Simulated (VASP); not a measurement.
# Ca3Sn2N (P6/mmm) in VASP: relaxation of cell and atoms with PBE

Aim: the relaxation of cell and atoms of Ca3Sn2N with PBE.

Everything below comes from runs of VASP 6.6.1. Logs are shortened: lines on timing, memory, paths and dates and some standing lists are left out, and cuts for length are marked.

## Step 1: The cell of the first run

Symmetry: P6/mmm, No. 191, hexagonal system. Conventional cell: a = 6.554 Å, b = 6.554 Å, c = 3.598 Å, α = 90.00°, β = 90.00°, γ = 120.00°. Within 3.4 Å of Ca (site symmetry mmm) lie 4 Sn at 2.61 Å and 4 Ca at 3.28 Å. Within 3.4 Å of Sn (site symmetry -6m2) lie 6 Ca at 2.61 Å. N (site symmetry 6/mmm) has 2 N at 3.60 Å and 12 Ca at 3.74 Å and 6 Sn at 3.78 Å within 4.7 Å.

The cell was generated, and may not be a known phase.

## Step 2: Relaxation of cell and atoms, PBE

The input, INCAR:

```
PREC     = Accurate       # precision mode
ENCUT    = 1330           # plane-wave cutoff, eV
EDIFF    = 1E-7           # SCF threshold, eV
ISMEAR   = 0              # smearing method
SIGMA    = 0.1            # smearing width, eV
LREAL    = F              # projectors in reciprocal space
LASPH    = T              # aspherical terms in the spheres
NELM     = 120            # most SCF steps
ALGO     = Normal         # electronic algorithm
ISIF     = 3              # what is computed and relaxed
LWAVE    = F              # write WAVECAR
LCHARG   = F              # write CHGCAR
GGA      = PE             # functional
IBRION   = 2              # ionic algorithm
NSW      = 90             # ionic steps
EDIFFG   = -0.04          # ionic threshold
GGA_COMPAT= F            
NELMIN   = 4
```

The input, KPOINTS:

```
Automatic mesh
0
Gamma
  3 3 6
```

The input, POSCAR:

```
Ca3Sn2N
1.0
    6.5535083300      0.0000000000      0.0000000000
   -3.2767541700      5.6755047000      0.0000000000
    0.0000000000      0.0000000000      3.5975593200
Ca Sn N
3 2 1
Direct
    0.5000000000      0.0000000000      0.5000000000
    0.5000000000      0.5000000000      0.5000000000
    0.0000000000      0.5000000000      0.5000000000
    0.3333333300      0.6666666700      0.0000000000
    0.6666666700      0.3333333300      0.0000000000
    0.0000000000      0.0000000000      0.0000000000
```

Potentials or basis: VASP PAW PBE potentials, release 64 (Ca_sv, Sn_d, N_h).

The run is started by

```console
cat potpaw_PBE.64/Ca_sv/POTCAR potpaw_PBE.64/Sn_d/POTCAR potpaw_PBE.64/N_h/POTCAR > POTCAR
mpirun -np 1 vasp_std > vasp.out
```

OUTCAR:

```text
PREC = Accurate
   ENCUT = 1330
   EDIFF = 1E-7
   ISMEAR = 0
   LREAL = F
   LASPH = T
   NELM = 120
   ISIF = 3
   GGA = PE
   IBRION = 2
   NSW = 90
   EDIFFG = -0.04
   NELMIN = 4

 ion  position               nearest neighbor table
   1  0.500  0.000  0.500-   4 2.61   5 2.61   4 2.61   5 2.61
   2  0.500  0.500  0.500-   4 2.61   5 2.61   4 2.61   5 2.61
   3  0.000  0.500  0.500-   4 2.61   5 2.61   4 2.61   5 2.61
   4  0.333  0.667  0.000-   3 2.61   3 2.61   1 2.61   1 2.61   2 2.61   2 2.61
   5  0.667  0.333  0.000-   3 2.61   3 2.61   1 2.61   1 2.61   2 2.61   2 2.61
   6  0.000  0.000  0.000-

  LATTYP: Found a hexagonal cell.
 ALAT       =     6.5535083300
 C/A-ratio  =     0.5489516666

  Lattice vectors:

 A1 = (   6.5535083300,   0.0000000000,   0.0000000000)
 A2 = (  -3.2767541700,   5.6755047000,   0.0000000000)
 A3 = (   0.0000000000,   0.0000000000,   3.5975593200)

Analysis of symmetry for initial positions (statically):
=====================================================================
 Subroutine PRICEL returns:
 Original cell was already a primitive cell.

 Routine SETGRP: Setting up the symmetry group for a
 hexagonal supercell.

 Subroutine GETGRP returns: Found 24 space group operations
 (whereof 24 operations were pure point group operations)
 out of a pool of 24 trial point group operations.

The static configuration has the point symmetry D_6h.

Analysis of symmetry for dynamics (positions and initial velocities):
=====================================================================
 Subroutine PRICEL returns:
 Original cell was already a primitive cell.

 Routine SETGRP: Setting up the symmetry group for a
 hexagonal supercell.

 Subroutine GETGRP returns: Found 24 space group operations
 (whereof 24 operations were pure point group operations)
 out of a pool of 24 trial point group operations.

The dynamic configuration has the point symmetry D_6h.

 Subroutine INISYM returns: Found 24 space group operations
 (whereof 24 operations are pure point group operations),
 and found     1 'primitive' translations

----------------------------------------------------------------------------------------

                                     Primitive cell

  volume of cell :     133.8093

  direct lattice vectors                    reciprocal lattice vectors
     6.553508330  0.000000000  0.000000000     0.152590025  0.088097892  0.000000000
    -3.276754170  5.675504700  0.000000000     0.000000000  0.176195784  0.000000000
     0.000000000  0.000000000  3.597559320     0.000000000  0.000000000  0.277966230

  length of vectors
     6.553508330  6.553508334  3.597559320     0.176195784  0.176195784  0.277966230

  position of ions in fractional coordinates (direct lattice)
     0.500000000  0.000000000  0.500000000
     0.500000000  0.500000000  0.500000000
     0.000000000  0.500000000  0.500000000
     0.333333330  0.666666670  0.000000000
     0.666666670  0.333333330  0.000000000
     0.000000000  0.000000000  0.000000000

  ion indices of the primitive-cell ions
   primitive index   ion index
                 1           1
                 2           2
                 3           3
                 4           4
                 5           5
                 6           6

----------------------------------------------------------------------------------------

 KPOINTS: Automatic mesh

Automatic generation of k-mesh.
 Grid dimensions read from file:
 generate k-points for:    3    3    6

 Generating k-lattice:

  Cartesian coordinates                     Fractional coordinates (reciprocal lattice)
     0.050863342  0.029365964  0.000000000     0.333333333  0.000000000  0.000000000
     0.000000000  0.058731928  0.000000000     0.000000000  0.333333333  0.000000000
     0.000000000  0.000000000  0.046327705     0.000000000  0.000000000  0.166666667

  Length of vectors
     0.058731928  0.058731928  0.046327705

  Shift w.r.t. Gamma in fractional coordinates (k-lattice)
     0.000000000  0.000000000  0.000000000

 Subroutine IBZKPT returns following result:
 ===========================================

 Found     12 irreducible k-points:

 Following reciprocal coordinates:
            Coordinates               Weight
  0.000000  0.000000  0.000000      1.000000
  0.333333  0.000000  0.000000      6.000000
  0.333333  0.333333  0.000000      2.000000
  0.000000  0.000000  0.166667      2.000000
  0.333333  0.000000  0.166667     12.000000
  0.333333  0.333333  0.166667      4.000000
  0.000000  0.000000  0.333333      2.000000
  0.333333  0.000000  0.333333     12.000000
  0.333333  0.333333  0.333333      4.000000
  0.000000  0.000000  0.500000      1.000000
  0.333333  0.000000  0.500000      6.000000
  0.333333  0.333333  0.500000      2.000000
   k-points           NKPTS =     12   k-points in BZ     NKDIM =     12   number of bands    NBANDS=     37
   number of dos      NEDOS =    301   number of ions     NIONS =      6
   total plane-waves  NPLWV = 307200
   dimension x,y,z NGX =    80 NGY =   80 NGZ =   48
   dimension x,y,z NGXF=   160 NGYF=  160 NGZF=   96
   ions per type =               3   2   1
   NGX,Y,Z   is equivalent  to a cutoff of  20.29, 20.29, 22.18 a.u.
   NGXF,Y,Z  is equivalent  to a cutoff of  40.59, 40.59, 44.36 a.u.
 SYSTEM =  unknown system
   PREC   = accura    normal or accurate (medium, high low for compatibility)
   ISTART =      0    job   : 0-new  1-cont  2-samecut
   ICHARG =      2    charge: 1-file 2-atom 10-const
   ISPIN  =      1    spin polarized calculation?
   LNONCOLLINEAR =      F non collinear calculations
   LSORBIT =      F    spin-orbit coupling
   LASPH  =      T    aspherical Exc in radial PAW
   ENCUT  = 1330.0 eV  97.75 Ry    9.89 a.u.  19.49 19.49 10.70*2*pi/ulx,y,z
   NELM   =    120;   NELMIN=  4; NELMDL= -5     # of ELM steps
   EDIFF  = 0.1E-06   stopping-criterion for ELM
   LREAL  =      F    real-space projection
   EDIFFG = -.4E-01   stopping-criterion for IOM
   NSW    =     90    number of steps for IOM
   IBRION =      2    ionic relax: 0-MD 1-quasi-New 2-CG
   NFREE  =      1    steps in history (QN), initial steepest desc. (CG)
   ISIF   =      3    stress and relaxation
   ISYM   =      2    0-nonsym 1-usesym 2-fastsym
   POTIM  = 0.5000    time-step for ionic-motion
   TEBEG  =    0.0;   TEEND  =   0.0 temperature during run
   PSTRESS=    0.0 pullay stress
   NELECT =      63.0000    total number of electrons
   NUPDOWN=      -1.0000    fix difference up-down
   EMIN   =  10.00;   EMAX   =-10.00  energy-range for DOS
   EFERMI =   0.00;   METHOD = LEGACY
   ISMEAR =     0;   SIGMA  =   0.10  broadening in eV -4-tet -1-fermi 0-gaus
   EFERMI_NEDOS =   21; number of points for ismear=-14 and -15
   IALGO  =     38    algorithm
   IMIX   =      4    mixing-type and parameters
     AMIX     =   0.40;   BMIX     =  1.00
     AMIX_MAG =   1.60;   BMIX_MAG =  1.00
  volume/ion in A,a.u.               =      22.30       150.50
  Fermi-wavevector in a.u.,A,eV,Ry     =   1.273580  2.406717 22.068733  1.622006
  Thomas-Fermi vector in A             =   2.406396
   LORBIT       =      0    0 simple, 1 ext, 2 COOP (PROOUT), +10 PAW based schemes
   GGA     = PE    functional components
   LHFCALC =     F    Hartree Fock is set to
   AEXX    =    0.0000 exact exchange contribution
   IVDW    =     0    specifies the selected vdW correction
   LEPSILON=     F    determine dielectric tensor
   LRPA    =     F    only Hartree local field effects (RPA)
 conjugate gradient relaxation of ions
 non-spin polarized calculation
 Gauss-broadening in eV      SIGMA  =   0.10
  energy-cutoff  :     1330.00
  volume of cell :      133.81
 maximum number of plane-waves:     14776
 NGX is ok and might be reduce to    80

--------------------------------------- Ionic step        1  -------------------------------------------

 number of electron      63.0000002 magnetization

 Free energy of the ion-electron system (eV)
  ---------------------------------------------------
  ext. energy  EPLUGINS =         0.00000000
  ---------------------------------------------------
  free energy    TOTEN  =        -9.80143190 eV

  energy without entropy =       -9.77197233  energy(sigma->0) =       -9.78670211

 E-fermi :   4.9740     XC(G=0):  -9.7499

 val. band max:        4.8855455489   @ k =   0.3333   0.0000   0.1667
 cond. band min:       4.9760401293   @ k =   0.3333   0.0000   0.0000
 fundamental gap:      0.0904945804
 Fermi energy:         4.9740336830

 k-point     1 :       0.0000    0.0000    0.0000
  band No.  band energies     occupation
      1     -35.0660      2.00000
      2     -34.9821      2.00000
      3     -34.9821      2.00000
      4     -17.1884      2.00000
      5     -16.8834      2.00000
      6     -16.8834      2.00000
[... 582 lines left out ...]
  FREE ENERGIE OF THE ION-ELECTRON SYSTEM (eV)
  ---------------------------------------------------
  free  energy   TOTEN  =       -16.8912407321 eV

  energy  without entropy=      -16.8263881591  energy(sigma->0) =      -16.85881445

[... ionic steps 4 to 10 ...]

--------------------------------------- Ionic step       11  -------------------------------------------

 number of electron      63.0000004 magnetization

------------------------ aborting loop because EDIFF is reached ----------------------------------------

  FORCE on cell =-STRESS in cart. coord.  units (eV):
  Direction    XX          YY          ZZ          XY          YZ          ZX
  --------------------------------------------------------------------------------------
  -------------------------------------------------------------------------------------
  Total       -0.6922975     -0.6922975     -1.2110636      0.0000000     -0.0000000      0.0000000
  in kB       -5.3219676     -5.3219676     -9.3099304      0.0000000     -0.0000000      0.0000000
  external PRESSURE =      -6.6512885 kB  Pullay stress =       0.0000000 kB
[... 65 lines left out ...]
  energy  without entropy=      -17.0281313255  energy(sigma->0) =      -17.05698347

--------------------------------------- Ionic step       13  -------------------------------------------

 number of electron      62.9999999 magnetization

 Free energy of the ion-electron system (eV)
  ---------------------------------------------------
  ext. energy  EPLUGINS =         0.00000000
  ---------------------------------------------------
  free energy    TOTEN  =       -17.09133630 eV

  energy without entropy =      -17.03152339  energy(sigma->0) =      -17.06142985

 E-fermi :   2.6638     XC(G=0):  -8.1937

 val. band max:        2.6448608192   @ k =   0.3333   0.0000   0.3333
 cond. band min:       2.6758712680   @ k =   0.3333   0.0000   0.5000
 fundamental gap:      0.0310104488
 Fermi energy:         2.6638153205

 k-point     1 :       0.0000    0.0000    0.0000
  band No.  band energies     occupation
      1     -39.0034      2.00000
      2     -38.9685      2.00000
      3     -38.9685      2.00000
      4     -20.2292      2.00000
      5     -20.1756      2.00000
      6     -20.1756      2.00000
[... 502 lines left out ...]
  FREE ENERGIE OF THE ION-ELECTRON SYSTEM (eV)
  ---------------------------------------------------
  free  energy   TOTEN  =       -17.0913362979 eV

  energy  without entropy=      -17.0315233929  energy(sigma->0) =      -17.06142985

 reached required accuracy - stopping structural energy minimisation
```

Wall time 1.7 h (1 thread of AMD EPYC 7R43 (Zen 3), shared host); peak memory 0.84 GiB.

What came out:

```yaml
Free_energy: -17.0913 eV
Relaxed_volume: 33.61 Å³/atom
Relaxed_cell: a = 6.908 Å, b = 6.908 Å, c = 4.880 Å, α = 90.00°, β = 90.00°, γ = 120.00°
Space_group_after_relaxing_to_0.1_Å: P6/mmm (No. 191)
Energy_gained_by_relaxing: 1215.0 meV/atom
Ionic_steps: 13
Pressure_after_relaxing: 0.0 GPa
Band_gap_on_the_k_mesh: zero (an odd number of electrons rules out a gap without spin polarisation)
```

Step by step:
```csv
step,energy change (eV),largest force (eV/Å),pressure (GPa),volume (Å³)
1,0.0000,0.0000,35.30,133.81
2,-6.8161,0.0000,-2.68,251.98
3,-7.0898,0.0000,0.39,217.11
4,-7.0997,0.0000,-0.39,223.52
5,-7.1002,0.0000,-0.15,221.43
6,-7.1348,0.0000,-0.22,219.73
7,-7.2347,0.0000,-0.39,214.35
8,-7.2585,0.0000,-0.78,202.39
9,-7.2734,0.0000,-0.76,206.25
10,-7.2710,0.0000,-0.58,210.39
11,-7.2772,0.0000,-0.67,208.42
12,-7.2844,0.0000,0.47,197.38
13,-7.2899,0.0000,-0.01,201.65
```

Final structure:
```yaml
crystal:
  lattice:
    - [6.90772, 0.00000, 0.00000]
    - [-3.45386, 5.98226, 0.00000]
    - [0.00000, 0.00000, 4.87985]
  atoms:
    - { symbol: Ca, position: [0.50000, 0.00000, 0.50000] }
    - { symbol: Ca, position: [0.50000, 0.50000, 0.50000] }
    - { symbol: Ca, position: [0.00000, 0.50000, 0.50000] }
    - { symbol: Sn, position: [0.33333, 0.66667, 0.00000] }
    - { symbol: Sn, position: [0.66667, 0.33333, 0.00000] }
    - { symbol: N, position: [0.00000, 0.00000, 0.00000] }
```

Caveat: the k points lie up to 0.35 Å⁻¹ apart in the final cell, too coarse for converged energies and pressures of a metal; the volume moved by over 15 % at a fixed basis, so the end points are rough; spin-orbit coupling is left out, which moves the levels of the heavy elements.

The gap in the log of VASP goes by the Fermi energy; the results here count the filled bands.